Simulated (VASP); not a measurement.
# ZrNbSe3 (P-6m2) in VASP: relaxation of cell and atoms with PBE

Aim: the relaxation of cell and atoms of ZrNbSe3 with PBE.

Everything below comes from runs of VASP 6.6.1. Logs are shortened: lines on timing, memory, paths and dates and some standing lists are left out, and cuts for length are marked.

## (1) The cell of the first run

The structure is hexagonal, space group P-6m2 (No. 187). The conventional cell has a = 4.656 Å, b = 4.656 Å, c = 6.824 Å, α = 90.00°, β = 90.00°, γ = 120.00°. Within 4.0 Å of Zr (site symmetry -6m2) lie 6 Se at 3.06 Å. Nb (site symmetry -6m2) has 5 Se at 1.95 to 2.69 Å within 2.7 Å. Se (site symmetry 3m) has 1 Nb at 1.95 Å within 2.6 Å. Within 3.5 Å of Se (site symmetry -6m2) lie 3 Nb at 2.69 Å and 6 Se at 3.32 Å.

The cell was generated, and may not be a known phase.

## (2) Relaxation of cell and atoms, PBE, collinear spin, zero start

Input file INCAR:

```
PREC = Accurate ; ENCUT = 590
EDIFF = 1E-7 ; ISMEAR = 0
SIGMA = 0.1 ; LREAL = F
LASPH = T ; NELM = 200
ALGO = Normal ; ISIF = 3
LWAVE = F ; LCHARG = F
ISPIN = 2 ; MAGMOM = 0 0 0 0 0
LORBIT = 11 ; LMAXMIX = 4
GGA = PE ; IBRION = 2
NSW = 90 ; EDIFFG = -0.04
GGA_COMPAT = F ; NELMIN = 4
KPAR = 8
```

Input file KPOINTS:

```
Automatic mesh
0
Gamma
  6 6 4
```

Input file POSCAR:

```
ZrNbSe3
1.0
    4.6563846500      0.0000000000      0.0000000000
   -2.3281923300      4.0325474000      0.0000000000
    0.0000000000      0.0000000000      6.8243297600
Zr Nb Se
1 1 3
Direct
    0.3333333300      0.6666666700      0.0000000000
    0.6666666700      0.3333333300      0.5000000000
    0.6666666700      0.3333333300      0.2139815100
    0.6666666700      0.3333333300      0.7860184900
    0.0000000000      0.0000000000      0.5000000000
```

Potentials or basis: VASP PAW PBE potentials, release 64 (Zr_sv, Nb_sv, Se).

Launch:

```sh
$ cat potpaw_PBE.64/Zr_sv/POTCAR potpaw_PBE.64/Nb_sv/POTCAR potpaw_PBE.64/Se/POTCAR > POTCAR
$ mpirun -np 8 vasp_std > vasp.out
```

OUTCAR:

```text
PREC = Accurate
   ENCUT = 590
   EDIFF = 1E-7
   ISMEAR = 0
   LREAL = F
   LASPH = T
   NELM = 200
   ISIF = 3
   ISPIN = 2
   LORBIT = 11
   GGA = PE
   IBRION = 2
   NSW = 90
   EDIFFG = -0.04
   NELMIN = 4

 ion  position               nearest neighbor table
   1  0.333  0.667  0.000-   4 3.06   3 3.06   4 3.06   3 3.06   4 3.06   3 3.06
   2  0.667  0.333  0.500-   3 1.95   4 1.95   5 2.69   5 2.69   5 2.69
   3  0.667  0.333  0.214-   2 1.95   1 3.06   1 3.06   1 3.06
   4  0.667  0.333  0.786-   2 1.95   1 3.06   1 3.06   1 3.06
   5  0.000  0.000  0.500-   2 2.69   2 2.69   2 2.69

  LATTYP: Found a hexagonal cell.
 ALAT       =     4.6563846500
 C/A-ratio  =     1.4655854859

  Lattice vectors:

 A1 = (   4.6563846500,   0.0000000000,   0.0000000000)
 A2 = (  -2.3281923300,   4.0325474000,   0.0000000000)
 A3 = (   0.0000000000,   0.0000000000,   6.8243297600)

Analysis of symmetry for initial positions (statically):
=====================================================================
 Subroutine PRICEL returns:
 Original cell was already a primitive cell.

 Routine SETGRP: Setting up the symmetry group for a
 hexagonal supercell.

 Subroutine GETGRP returns: Found 12 space group operations
 (whereof 12 operations were pure point group operations)
 out of a pool of 24 trial point group operations.

The static configuration has the point symmetry D_3h.

Analysis of symmetry for dynamics (positions and initial velocities):
=====================================================================
 Subroutine PRICEL returns:
 Original cell was already a primitive cell.

 Routine SETGRP: Setting up the symmetry group for a
 hexagonal supercell.

 Subroutine GETGRP returns: Found 12 space group operations
 (whereof 12 operations were pure point group operations)
 out of a pool of 24 trial point group operations.

The dynamic configuration has the point symmetry D_3h.

Analysis of structural, dynamic, and magnetic symmetry:
=====================================================================
 Subroutine PRICEL returns:
 Original cell was already a primitive cell.

 Routine SETGRP: Setting up the symmetry group for a
 hexagonal supercell.

 Subroutine GETGRP returns: Found 12 space group operations
 (whereof 12 operations were pure point group operations)
 out of a pool of 24 trial point group operations.

The overall configuration has the point symmetry D_3h.

 Subroutine INISYM returns: Found 12 space group operations
 (whereof 12 operations are pure point group operations),
 and found     1 'primitive' translations

----------------------------------------------------------------------------------------

                                     Primitive cell

  volume of cell :     128.1411

  direct lattice vectors                    reciprocal lattice vectors
     4.656384650  0.000000000  0.000000000     0.214758890  0.123991103  0.000000000
    -2.328192330  4.032547400  0.000000000     0.000000000  0.247982206  0.000000000
     0.000000000  0.000000000  6.824329760     0.000000000  0.000000000  0.146534537

  length of vectors
     4.656384650  4.656384655  6.824329760     0.247982206  0.247982206  0.146534537

  position of ions in fractional coordinates (direct lattice)
     0.333333330  0.666666670  0.000000000
     0.666666670  0.333333330  0.500000000
     0.666666670  0.333333330  0.213981510
     0.666666670  0.333333330  0.786018490
     0.000000000  0.000000000  0.500000000

  ion indices of the primitive-cell ions
   primitive index   ion index
                 1           1
                 2           2
                 3           3
                 4           4
                 5           5

----------------------------------------------------------------------------------------

 KPOINTS: Automatic mesh

Automatic generation of k-mesh.
 Grid dimensions read from file:
 generate k-points for:    6    6    4

 Generating k-lattice:

  Cartesian coordinates                     Fractional coordinates (reciprocal lattice)
[... 39 lines left out ...]
   number of dos      NEDOS =    301   number of ions     NIONS =      5
   total plane-waves  NPLWV =  86400
   dimension x,y,z NGX =    40 NGY =   40 NGZ =   54
   dimension x,y,z NGXF=    80 NGYF=   80 NGZF=  108
   ions per type =               1   1   3
   NGX,Y,Z   is equivalent  to a cutoff of  14.28, 14.28, 13.15 a.u.
   NGXF,Y,Z  is equivalent  to a cutoff of  28.56, 28.56, 26.31 a.u.
 SYSTEM =  unknown system
   PREC   = accura    normal or accurate (medium, high low for compatibility)
   ISTART =      0    job   : 0-new  1-cont  2-samecut
   ICHARG =      2    charge: 1-file 2-atom 10-const
   ISPIN  =      2    spin polarized calculation?
   LNONCOLLINEAR =      F non collinear calculations
   LSORBIT =      F    spin-orbit coupling
   LASPH  =      T    aspherical Exc in radial PAW
   ENCUT  =  590.0 eV  43.36 Ry    6.59 a.u.   9.22  9.22 13.52*2*pi/ulx,y,z
   NELM   =    200;   NELMIN=  4; NELMDL= -5     # of ELM steps
   EDIFF  = 0.1E-06   stopping-criterion for ELM
   LREAL  =      F    real-space projection
   EDIFFG = -.4E-01   stopping-criterion for IOM
   NSW    =     90    number of steps for IOM
   IBRION =      2    ionic relax: 0-MD 1-quasi-New 2-CG
   NFREE  =      1    steps in history (QN), initial steepest desc. (CG)
   ISIF   =      3    stress and relaxation
   ISYM   =      2    0-nonsym 1-usesym 2-fastsym
   POTIM  = 0.5000    time-step for ionic-motion
   TEBEG  =    0.0;   TEEND  =   0.0 temperature during run
   PSTRESS=    0.0 pullay stress
   NELECT =      43.0000    total number of electrons
   NUPDOWN=      -1.0000    fix difference up-down
   EMIN   =  10.00;   EMAX   =-10.00  energy-range for DOS
   EFERMI =   0.00;   METHOD = LEGACY
   ISMEAR =     0;   SIGMA  =   0.10  broadening in eV -4-tet -1-fermi 0-gaus
   EFERMI_NEDOS =   21; number of points for ismear=-14 and -15
   IALGO  =     38    algorithm
   IMIX   =      4    mixing-type and parameters
     AMIX     =   0.40;   BMIX     =  1.00
     AMIX_MAG =   1.60;   BMIX_MAG =  1.00
  volume/ion in A,a.u.               =      25.63       172.95
  Fermi-wavevector in a.u.,A,eV,Ry     =   1.137631  2.149811 17.608728  1.294205
  Thomas-Fermi vector in A             =   2.274336
   LORBIT       =     11    0 simple, 1 ext, 2 COOP (PROOUT), +10 PAW based schemes
   GGA     = PE    functional components
   LHFCALC =     F    Hartree Fock is set to
   AEXX    =    0.0000 exact exchange contribution
   IVDW    =     0    specifies the selected vdW correction
   LEPSILON=     F    determine dielectric tensor
   LRPA    =     F    only Hartree local field effects (RPA)
 conjugate gradient relaxation of ions
 spin polarized calculation
 Gauss-broadening in eV      SIGMA  =   0.10
  energy-cutoff  :      590.00
  volume of cell :      128.14
 maximum number of plane-waves:      4204
 NGX is ok and might be reduce to    40

--------------------------------------- Ionic step        1  -------------------------------------------

 number of electron      42.9999997 magnetization       0.0000886

 number of electron      42.9999997 magnetization      -0.0000434

 Free energy of the ion-electron system (eV)
  ---------------------------------------------------
  ext. energy  EPLUGINS =         0.00000000
  ---------------------------------------------------
  free energy    TOTEN  =       -22.50632466 eV

  energy without entropy =      -22.46976351  energy(sigma->0) =      -22.48804408

------------------------ aborting loop because EDIFF is reached ----------------------------------------

  FORCE on cell =-STRESS in cart. coord.  units (eV):
  Direction    XX          YY          ZZ          XY          YZ          ZX
  --------------------------------------------------------------------------------------
  -------------------------------------------------------------------------------------
  Total       -8.4028604     -8.4028604     71.2725161      0.0000000     -0.0000000      0.0000000
  in kB     -105.0629034   -105.0629036    891.1367193      0.0000001     -0.0000000      0.0000000
  external PRESSURE =     227.0036375 kB  Pullay stress =       0.0000000 kB
[... 102 lines left out ...]
  FREE ENERGIE OF THE ION-ELECTRON SYSTEM (eV)
  ---------------------------------------------------
  free  energy   TOTEN  =       -26.9269217450 eV

  energy  without entropy=      -26.9015915264  energy(sigma->0) =      -26.91425664

 E-fermi :   4.8302     XC(G=0):  -9.1358

 val. band max:        4.8283708730   @ k =   0.3333   0.1667   0.2500
 cond. band min:       4.8503990025   @ k =   0.3333   0.1667   0.0000
 fundamental gap:      0.0220281295
 Fermi energy:         4.8301597461

 spin component 1

 k-point     1 :       0.0000    0.0000    0.0000
  band No.  band energies     occupation
      1     -51.1085      1.00000
      2     -45.4825      1.00000
      3     -27.2330      1.00000
      4     -27.2330      1.00000
      5     -27.1599      1.00000
      6     -23.4962      1.00000
[... 1168 lines left out ...]
     24       5.7399      0.00000
     25       5.9176      0.00000

[... ionic steps 4 to 13 ...]

--------------------------------------- Ionic step       14  -------------------------------------------

 number of electron      42.9999999 magnetization       0.1369810

------------------------ aborting loop because EDIFF is reached ----------------------------------------
[... 73 lines left out ...]
--------------------------------------- Ionic step       16  -------------------------------------------

 number of electron      42.9999998 magnetization       0.1349200

 Free energy of the ion-electron system (eV)
  ---------------------------------------------------
  ext. energy  EPLUGINS =         0.00000000
  ---------------------------------------------------
  free energy    TOTEN  =       -32.77687316 eV

  energy without entropy =      -32.76839459  energy(sigma->0) =      -32.77263388

 E-fermi :   5.6397     XC(G=0):  -9.6556

 val. band max:        5.6280911122   @ k =   0.1667   0.0000   0.5000
 cond. band min:       5.6431246742   @ k =   0.3333  -0.0000   0.0000
 fundamental gap:      0.0150335619
 Fermi energy:         5.6397139771

 spin component 1

 k-point     1 :       0.0000    0.0000    0.0000
  band No.  band energies     occupation
      1     -50.0021      1.00000
      2     -44.2998      1.00000
      3     -26.1884      1.00000
      4     -26.1830      1.00000
      5     -26.1830      1.00000
      6     -22.2485      1.00000
[... 1200 lines left out ...]
  FREE ENERGIE OF THE ION-ELECTRON SYSTEM (eV)
  ---------------------------------------------------
  free  energy   TOTEN  =       -32.7768731580 eV

  energy  without entropy=      -32.7683945939  energy(sigma->0) =      -32.77263388

 reached required accuracy - stopping structural energy minimisation

 total charge

# of ion       s       p       d       tot
------------------------------------------
    1        2.133   5.957   1.498   9.588
    2        2.169   5.999   2.588  10.756
    3        1.441   2.382   0.036   3.860
    4        1.441   2.382   0.036   3.860
    5        1.449   2.496   0.096   4.041
--------------------------------------------------
tot          8.633  19.217   4.254  32.105

 magnetization (x)

# of ion       s       p       d       tot
------------------------------------------
    1       -0.006  -0.004  -0.421  -0.430
    2        0.006   0.004   0.667   0.677
    3        0.001   0.016  -0.002   0.014
    4        0.001   0.016  -0.002   0.014
    5       -0.005  -0.062   0.017  -0.051
--------------------------------------------------
tot         -0.004  -0.030   0.259   0.225
```

Wall time 11 min (8 MPI ranks of Intel Xeon Platinum 8488C (Sapphire Rapids), shared host); peak memory 0.46 GiB.

What came out:

```yaml
Free_energy: -32.7769 eV
Relaxed_volume: 25.31 Å³/atom
Relaxed_cell: a = 4.142 Å, b = 4.142 Å, c = 8.517 Å, α = 90.00°, β = 90.00°, γ = 120.00°
Space_group_after_relaxing_to_0.1_Å: P-6m2 (No. 187)
Energy_gained_by_relaxing: 2054.1 meV/atom
Ionic_steps: 16
Pressure_after_relaxing: 0.0 GPa
Largest_force_after_relaxing: 0.010 eV/Å
Net_moment: 0.13 μB per cell
Site_moments: Zr -0.43; Nb +0.68; Se +0.01, -0.05 (each value once) μB
Valence_electrons_inside_the_program's_atomic_spheres: Zr 9.59; Nb 10.76; Se 3.86, 4.04 (each value once)
```

Forces on the atoms (eV/Å):
```
Zr   0.000  0.000  0.000
Nb   0.000  0.000  0.000
Se   0.000  0.000  0.010
Se   0.000  0.000 -0.010
Se   0.000  0.000  0.000
```

The path:
```csv
step,energy change (eV),largest force (eV/Å),pressure (GPa),volume (Å³)
1,0.0000,18.4222,22.70,128.14
2,-3.2080,14.9981,8.86,182.62
3,-4.4206,10.3312,5.43,178.46
4,-4.9225,8.4561,3.71,175.94
5,-6.2251,4.6080,-0.67,166.42
6,-7.5032,4.9263,-5.68,148.64
7,-7.6473,3.3843,-3.95,138.74
8,-7.6425,4.6432,-5.48,144.31
9,-7.6923,4.2261,-5.05,141.73
10,-10.1278,1.3527,0.11,128.26
11,-10.1323,1.2793,0.55,127.68
12,-10.2363,0.5443,-1.20,129.08
13,-10.2465,0.2253,-1.82,129.68
14,-10.2653,0.1337,0.80,125.23
15,-10.2698,0.0179,-0.04,126.55
16,-10.2705,0.0104,0.02,126.54
```

Final structure:
```
CELL_PARAMETERS angstrom
4.14198 0.00000 0.00000
-2.07099 3.58706 0.00000
0.00000 0.00000 8.51706
ATOMIC_POSITIONS crystal
Zr 0.33333 0.66667 0.00000
Nb 0.66667 0.33333 0.50000
Se 0.66667 0.33333 0.18109
Se 0.66667 0.33333 0.81891
Se 0.00000 0.00000 0.50000
```

Levels at points of the mesh, in eV from the Fermi level:
Spin up:
| k point | band 20 | band 21 | band 22 | band 23 | band 24 | band 25 |
| --- | --- | --- | --- | --- | --- | --- |
| (0.00, 0.00, 0.00) | -0.51 | -0.19 | -0.19 | 0.39 | 1.89 | 2.02 |
| (0.50, 0.00, 0.00) | -1.55 | -0.65 | -0.49 | 0.11 | 0.94 | 1.03 |
| (0.00, 0.00, 0.50) | -2.25 | -0.43 | -0.43 | 1.24 | 1.73 | 1.73 |
| (0.50, 0.00, 0.50) | -2.91 | -0.57 | -0.35 | 0.16 | 0.94 | 1.36 |
Spin down:
```tsv
k point	band 19	band 20	band 21	band 22	band 23	band 24
(0.00, 0.00, 0.00)	-2.44	-0.55	-0.07	0.47	0.47	1.48
(0.50, 0.00, 0.00)	-2.61	-1.49	-0.68	-0.19	0.26	1.15
(0.00, 0.00, 0.50)	-2.28	-2.28	0.25	0.25	0.53	1.60
(0.50, 0.00, 0.50)	-2.93	-2.93	-0.44	-0.30	0.36	1.19
```

Caveat: a cell axis changed by over 15 % at a fixed basis, so the end point is rough.
